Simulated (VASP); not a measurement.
# BaNiTe2O5 (P1) in VASP: density of states with PBEsol

Aim: the density of states of BaNiTe2O5 with PBEsol.

Program: VASP 6.6.1. These are calculated values, not measurements. Logs are shortened: lines on timing, memory, paths and dates and some standing lists are left out, and cuts for length are marked.

## (1) The cell of the first run

The typed cell holds 9 atoms: a = 6.052 Å, b = 3.850 Å, c = 6.868 Å, α = 74.32°, β = 63.21°, γ = 90.04°.

## (2) Density of states, PBEsol

The input, POSCAR:

```
BaNiTe2O5
1.0
   -0.0018890000      6.0523830000     -0.0361750000
    3.8495320000     -0.0012320000      0.0219310000
    1.8907570000      3.0611490000     -5.8497220000
Ni Ba Te O
1 1 2 5
Direct
    0.4894370000      0.4886860000      0.0018110000
    0.9957190000      0.0078490000      0.9967510000
    0.7212400000      0.2089400000      0.5954870000
    0.2945950000      0.7904410000      0.3992640000
    0.0885310000      0.3247620000      0.3429460000
    0.5607040000      0.3068780000      0.3300150000
    0.8983770000      0.6593940000      0.6687150000
    0.4304540000      0.6736670000      0.6415290000
    0.5014630000      0.0180920000      0.9959550000
```

The input, INCAR.step1:

```
PREC     = Accurate       # precision mode
ENCUT    = 520            # plane-wave cutoff, eV
EDIFF    = 1E-6           # SCF threshold, eV
ISMEAR   = -1             # smearing method
SIGMA    = 0.0851         # smearing width, eV
LREAL    = False          # projectors in reciprocal space
LASPH    = True           # aspherical terms in the spheres
NELM     = 100            # most SCF steps
ALGO     = Normal         # electronic algorithm
ISIF     = 2              # what is computed and relaxed
LWAVE    = False          # write WAVECAR
LCHARG   = True           # write CHGCAR
LMAXMIX  = 4              # l up to which the mixer works
GGA      = PS             # functional
NBANDS   = 41             # bands
NELECT   = 61.0
```

The input, KPOINTS.step1:

```
Automatic mesh
0
Gamma
  4 5 3
  0.5 0 0.5
```

The input, INCAR.step2:

```
PREC     = Accurate       # precision mode
ENCUT    = 520            # plane-wave cutoff, eV
EDIFF    = 1E-6           # SCF threshold, eV
ISMEAR   = -5             # smearing method
SIGMA    = 0.0851         # smearing width, eV
LREAL    = False          # projectors in reciprocal space
LASPH    = True           # aspherical terms in the spheres
NELM     = 100            # most SCF steps
ALGO     = Normal         # electronic algorithm
ISIF     = 2              # what is computed and relaxed
LWAVE    = False          # write WAVECAR
LCHARG   = False          # write CHGCAR
LMAXMIX  = 4              # l up to which the mixer works
GGA      = PS             # functional
LORBIT   = 11             # projections on sites
NBANDS   = 41             # bands
NEDOS    = 1001           # points of the DOS
ICHARG   = 11             # starting density
NELECT   = 61.0
```

The input, KPOINTS.step2:

```
Automatic mesh
0
Gamma
  6 8 5
```

Potentials or basis: VASP PAW PBE potentials, release 64 (Ni, Ba_sv, Te, O).

Command:

```bash
> cat potpaw_PBE.64/Ni/POTCAR potpaw_PBE.64/Ba_sv/POTCAR potpaw_PBE.64/Te/POTCAR potpaw_PBE.64/O/POTCAR > POTCAR
> cp INCAR.step1 INCAR
> cp KPOINTS.step1 KPOINTS
> mpirun -np 1 vasp_std > vasp.out
> cp INCAR.step2 INCAR
> cp KPOINTS.step2 KPOINTS
> mpirun -np 1 vasp_std > vasp.out
```

OUTCAR:

```text
PREC = Accurate
   ENCUT = 520
   EDIFF = 1E-6
   ISMEAR = -5
   LREAL = False
   LASPH = True
   NELM = 100
   ISIF = 2
   GGA = PS
   LORBIT = 11
   ICHARG = 11
   NELECT = 61.0

 ion  position               nearest neighbor table
   1  0.489  0.489  0.002-   9 1.82   9 2.03   6 2.40   5 2.42   7 2.42   4 3.00   3 3.00   4 3.03
                             3 3.12   2 3.53   2 3.57   2 3.60   2 3.64
   2  0.996  0.008  0.997-   9 2.99   9 3.06   6 3.08   7 3.14   7 3.17   5 3.20   8 3.20   8 3.23
                             6 3.27   5 3.27   1 3.53   1 3.57   1 3.60   1 3.64   3 3.73   4 3.81
   3  0.721  0.209  0.595-   5 2.06   7 2.32   9 2.34   6 2.37   7 2.41   8 2.49   8 2.57   1 3.00
                             1 3.12   4 3.61   4 3.66   2 3.73   2 3.93   2 3.98   2 4.02
   4  0.295  0.790  0.399-   8 2.12   7 2.22   6 2.36   9 2.36   5 2.39   5 2.44   6 2.47   1 3.00
                             1 3.03   3 3.61   3 3.66   2 3.81   2 3.86   2 3.98   2 4.00
   5  0.089  0.325  0.343-   3 2.06   4 2.39   1 2.42   4 2.44   2 3.20   2 3.27
   6  0.561  0.307  0.330-   4 2.36   3 2.37   1 2.40   4 2.47   2 3.08   2 3.27
   7  0.898  0.659  0.669-   4 2.22   3 2.32   3 2.41   1 2.42   2 3.14   2 3.17
   8  0.430  0.674  0.642-   4 2.12   3 2.49   3 2.57   2 3.20   2 3.23
   9  0.501  0.018  0.996-   1 1.82   1 2.03   3 2.34   4 2.36   2 2.99   2 3.06

  LATTYP: Found a triclinic cell.
 ALAT       =     6.8063880616
 B/A-ratio  =     0.8892368974
 C/A-ratio  =     0.5655855401
 COS(alpha) =     0.0006661758
 COS(beta)  =     0.2733392372
 COS(gamma) =     0.4344483801

  Lattice vectors:

 A1 = (  -1.8926460000,   2.9912340000,   5.8135470000)
 A2 = (  -0.0018890000,   6.0523830000,  -0.0361750000)
 A3 = (  -3.8495320000,   0.0012320000,  -0.0219310000)

Analysis of symmetry for initial positions (statically):
=====================================================================
 Subroutine PRICEL returns:
 Original cell was already a primitive cell.

 Routine SETGRP: Setting up the symmetry group for a
 triclinic supercell.

 Subroutine GETGRP returns: Found  1 space group operations
 (whereof  1 operations were pure point group operations)
 out of a pool of  2 trial point group operations.

The static configuration has the point symmetry C_1 .

Analysis of symmetry for dynamics (positions and initial velocities):
=====================================================================
 Subroutine PRICEL returns:
 Original cell was already a primitive cell.

 Routine SETGRP: Setting up the symmetry group for a
 triclinic supercell.

 Subroutine GETGRP returns: Found  1 space group operations
 (whereof  1 operations were pure point group operations)
 out of a pool of  2 trial point group operations.

The dynamic configuration has the point symmetry C_1 .

 Subroutine INISYM returns: Found  1 space group operations
 (whereof  1 operations are pure point group operations),
 and found     1 'primitive' translations

----------------------------------------------------------------------------------------

                                     Primitive cell

  volume of cell :     136.1165

  direct lattice vectors                    reciprocal lattice vectors
    -0.001889000  6.052383000 -0.036175000    -0.000440264  0.165741587  0.086589971
     3.849532000 -0.001232000  0.021931000     0.259292819  0.000583679  0.084114500
     1.890757000  3.061149000 -5.849722000     0.000974829 -0.001022767 -0.171168421

  length of vectors
     6.052491403  3.849594668  6.867666468     0.186998103  0.272595590  0.171174252

  position of ions in fractional coordinates (direct lattice)
     0.489437000  0.488686000  0.001811000
     0.995719000  0.007849000  0.996751000
     0.721240000  0.208940000  0.595487000
     0.294595000  0.790441000  0.399264000
     0.088531000  0.324762000  0.342946000
     0.560704000  0.306878000  0.330015000
     0.898377000  0.659394000  0.668715000
     0.430454000  0.673667000  0.641529000
     0.501463000  0.018092000  0.995955000

  ion indices of the primitive-cell ions
   primitive index   ion index
                 1           1
                 2           2
[... 25 lines left out ...]

  Shift w.r.t. Gamma in fractional coordinates (k-lattice)
     0.000000000  0.000000000  0.000000000

 TETIRR: Found    720 inequivalent tetrahedra from     1440

 Subroutine IBZKPT returns following result:
 ===========================================

 Found    122 irreducible k-points:

 Following reciprocal coordinates:
            Coordinates               Weight
  0.000000  0.000000  0.000000      1.000000
  0.166667  0.000000 -0.000000      2.000000
  0.333333  0.000000  0.000000      2.000000
  0.500000 -0.000000  0.000000      1.000000
  0.000000  0.125000 -0.000000      2.000000
  0.166667  0.125000  0.000000      2.000000
[... 16 lines left out ...]
  0.000000  0.500000 -0.000000      1.000000
  0.166667  0.500000 -0.000000      2.000000
 [... further k-points ...]
   k-points           NKPTS =    122   k-points in BZ     NKDIM =    122   number of bands    NBANDS=     41
   number of dos      NEDOS =   1001   number of ions     NIONS =      9
   total plane-waves  NPLWV =  77760
   dimension x,y,z NGX =    48 NGY =   30 NGZ =   54
   dimension x,y,z NGXF=    96 NGYF=   60 NGZF=  108
   ions per type =               1   1   2   5
   NGX,Y,Z   is equivalent  to a cutoff of  13.18, 12.96, 13.07 a.u.
   NGXF,Y,Z  is equivalent  to a cutoff of  26.37, 25.91, 26.14 a.u.
 SYSTEM =  unknown system
   PREC   = accura    normal or accurate (medium, high low for compatibility)
   ISTART =      0    job   : 0-new  1-cont  2-samecut
   ICHARG =     11    charge: 1-file 2-atom 10-const
   ISPIN  =      1    spin polarized calculation?
   LNONCOLLINEAR =      F non collinear calculations
   LSORBIT =      F    spin-orbit coupling
   LASPH  =      T    aspherical Exc in radial PAW
   ENCUT  =  520.0 eV  38.22 Ry    6.18 a.u.  11.25  7.16 12.77*2*pi/ulx,y,z
   NELM   =    100;   NELMIN=  2; NELMDL=  0     # of ELM steps
   EDIFF  = 0.1E-05   stopping-criterion for ELM
   LREAL  =      F    real-space projection
   EDIFFG = 0.1E-04   stopping-criterion for IOM
   NSW    =      0    number of steps for IOM
   IBRION =     -1    ionic relax: 0-MD 1-quasi-New 2-CG
   NFREE  =      0    steps in history (QN), initial steepest desc. (CG)
   ISIF   =      2    stress and relaxation
   ISYM   =      2    0-nonsym 1-usesym 2-fastsym
   POTIM  = 0.5000    time-step for ionic-motion
   TEBEG  =    0.0;   TEEND  =   0.0 temperature during run
   PSTRESS=    0.0 pullay stress
   NELECT =      61.0000    total number of electrons
   NUPDOWN=      -1.0000    fix difference up-down
   EMIN   =  10.00;   EMAX   =-10.00  energy-range for DOS
   EFERMI =   0.00;   METHOD = LEGACY
   ISMEAR =    -5;   SIGMA  =   0.09  broadening in eV -4-tet -1-fermi 0-gaus
   EFERMI_NEDOS =   21; number of points for ismear=-14 and -15
   IALGO  =     38    algorithm
   IMIX   =      4    mixing-type and parameters
     AMIX     =   0.40;   BMIX     =  1.00
     AMIX_MAG =   1.60;   BMIX_MAG =  1.00
  volume/ion in A,a.u.               =      15.12       102.06
  Fermi-wavevector in a.u.,A,eV,Ry     =   1.252799  2.367446 21.354400  1.569504
  Thomas-Fermi vector in A             =   2.386682
   LORBIT       =     11    0 simple, 1 ext, 2 COOP (PROOUT), +10 PAW based schemes
   GGA     = PS    functional components
   LHFCALC =     F    Hartree Fock is set to
   AEXX    =    0.0000 exact exchange contribution
   IVDW    =     0    specifies the selected vdW correction
   LEPSILON=     F    determine dielectric tensor
   LRPA    =     F    only Hartree local field effects (RPA)
 non-spin polarized calculation
 Fermi weights with tetrahedron method with Bloechl corrections
  energy-cutoff  :      520.00
  volume of cell :      136.12
 maximum number of plane-waves:      3682
 NGX is ok and might be reduce to    48

 number of electron      61.0000005 magnetization

 Free energy of the ion-electron system (eV)
  ---------------------------------------------------
  ext. energy  EPLUGINS =         0.00000000
  ---------------------------------------------------
  free energy    TOTEN  =       -55.93239423 eV

  energy without entropy =      -55.93239423  energy(sigma->0) =      -55.93239423

 E-fermi :   6.3582     XC(G=0): -10.6900

 val. band max:        6.4041695530   @ k =  -0.1667   0.5000   0.4000
 cond. band min:       6.3223011867   @ k =   0.1667   0.3750   0.2000
 fundamental gap:     -0.0818683662
 Fermi energy:         6.3582003010

 k-point     1 :       0.0000    0.0000    0.0000
  band No.  band energies     occupation
      1     -21.4097      2.00000
      2     -13.7670      2.00000
      3     -12.5692      2.00000
      4     -12.1063      2.00000
      5     -11.9289      2.00000
      6     -10.9825      2.00000
[... 1045 lines left out ...]
     40      11.0337      0.00000
     41      11.5652      0.00000

 [... further k-points ...]

------------------------ aborting loop because EDIFF is reached ----------------------------------------

  FORCE on cell =-STRESS in cart. coord.  units (eV):
  Direction    XX          YY          ZZ          XY          YZ          ZX
  --------------------------------------------------------------------------------------
  -------------------------------------------------------------------------------------
  Total      -14.6251828    -18.3290920     -8.4534823     -0.1399544      0.8122726      0.1933439
  in kB     -172.1477044   -215.7450721    -99.5028637     -1.6473523      9.5609656      2.2757804
  external PRESSURE =    -162.4652134 kB  Pullay stress =       0.0000000 kB

 VOLUME and BASIS-vectors are now :
 -----------------------------------------------------------------------------
  energy-cutoff  :      520.00
  volume of cell :      136.12
      direct lattice vectors                 reciprocal lattice vectors
    -0.001889000  6.052383000 -0.036175000    -0.000440264  0.165741587  0.086589971
     3.849532000 -0.001232000  0.021931000     0.259292819  0.000583679  0.084114500
     1.890757000  3.061149000 -5.849722000     0.000974829 -0.001022767 -0.171168421

 POSITION                                       TOTAL-FORCE (eV/Angst)
 -----------------------------------------------------------------------------------
      1.88371      2.96720     -0.01758         1.356489      0.213784     -0.052056
      1.91295      9.07767     -5.86656         0.030461      0.024003     -0.005980
      1.92888      6.18784     -3.50494         0.106137     -1.232370      0.089480
      3.79718      3.00423     -2.32891         0.205858      1.691688     -0.409073
      1.89844      1.58523     -2.00222        -0.113612     -0.305230      0.763355
      1.80426      4.40344     -1.94405         0.134236     -0.191854      0.850336
      3.80104      7.48355     -3.92983        -0.080767      0.000858     -0.615924
      3.80546      4.56826     -3.75356        -0.293465     -0.195118     -0.820594
      1.95181      6.08379     -5.84380        -1.345337     -0.005761      0.200456
 -----------------------------------------------------------------------------------
    total drift:                                0.005176     -0.000995      0.001768

  FREE ENERGIE OF THE ION-ELECTRON SYSTEM (eV)
  ---------------------------------------------------
  free  energy   TOTEN  =       -55.9323942331 eV

  energy  without entropy=      -55.9323942331  energy(sigma->0) =      -55.93239423

 total charge

# of ion       s       p       d       tot
------------------------------------------
    1        0.319   0.340   8.435   9.095
    2        1.985   5.584   0.174   7.742
    3        1.546   1.244   0.148   2.938
    4        1.547   1.237   0.153   2.938
    5        1.588   3.314   0.000   4.902
    6        1.586   3.246   0.000   4.832
    7        1.588   3.285   0.000   4.873
    8        1.586   3.268   0.000   4.854
    9        1.570   3.348   0.000   4.918
--------------------------------------------------
tot         13.315  24.866   8.911  47.092
```

Run time: 12 min. Hardware: 1 thread of Intel Xeon Platinum 8259CL at 2.50GHz (Skylake/Cascade Lake), shared host; peak memory 0.72 GiB.

What came out:

- Valence electrons inside the program's atomic spheres: Ni 9.10; Ba 7.74; Te 2.94; O 4.90, 4.83, 4.87, 4.85, 4.92

Caveat: the cell carries a net charge on a neutralising background, which shifts energy and pressure; the cell is charged against a uniform background, so pressure and absolute levels hang on convention; the PAW data sets were made with another functional, which shifts forces and pressure a little; spin-orbit coupling is left out, which moves the levels of the heavy elements; an odd number of electrons without spin polarisation forces a metal; a magnetic or distorted state may lie lower; the run has no spin polarisation; semilocal functionals often make such compounds metallic where correlation or magnetic order opens a gap, which also shifts bond lengths; tetrahedron occupations give inexact forces and stress in metals.
